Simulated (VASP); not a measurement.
## AlH2: single point with PBE

The system is AlH2.

```xyz
3
Lattice="3.0023 0.0000 0.0000 -1.5011 2.6000 0.0000 0.0000 0.0000 3.4352" Properties=species:S:1:pos:R:3 pbc="T T T"
Al    0.0000    0.0000    0.0000
H     1.5011    0.8667    1.7176
H     0.0000    1.7334    1.7176
```

The cell was generated, and may not be a known phase.

```
Program                : VASP 6.6.1
Task                   : single point
Functional             : PBE
Potentials or basis    : VASP PAW PBE potentials, release 64 (Al, H)
Cutoff                 : 500 eV
k mesh                 : 6 × 6 × 6
Occupations            : gaussian, width 0.1 eV
Spin                   : no spin polarisation
Dipole correction      : no
Further INCAR settings : ALGO = Normal; EDIFF = 1e-06; NBANDS = 10
```

The pressure is -12.4 GPa. The band gap on the k mesh is zero (an odd number of electrons rules out a gap without spin polarisation).

Stress tensor (GPa, compression positive):
```
-12.85   0.00   0.00
  0.00 -12.85   0.00
  0.00   0.00 -11.52
```

Levels at points of the mesh, in eV from the Fermi level:
| k point | band 1 | band 2 | band 3 | band 4 | band 5 |
| --- | --- | --- | --- | --- | --- |
| (0.00, 0.00, 0.00) | -11.56 | -0.23 | 1.75 | 4.97 | 9.88 |
| (0.50, 0.00, 0.00) | -6.92 | -5.54 | 2.97 | 3.76 | 5.25 |
| (0.00, 0.00, 0.50) | -9.31 | -7.42 | 5.50 | 9.55 | 11.54 |
| (0.50, 0.00, 0.50) | -5.10 | -3.14 | -2.33 | -1.79 | 4.99 |

Wall time 4.7 s on 1 thread of Intel Xeon 8481C, on a shared host, peak memory 0.14 GiB.

Caveat: the k points lie up to 0.40 Å⁻¹ apart, too coarse for converged energies and pressures of a metal; an odd number of electrons without spin polarisation forces a metal; a magnetic or distorted state may lie lower.
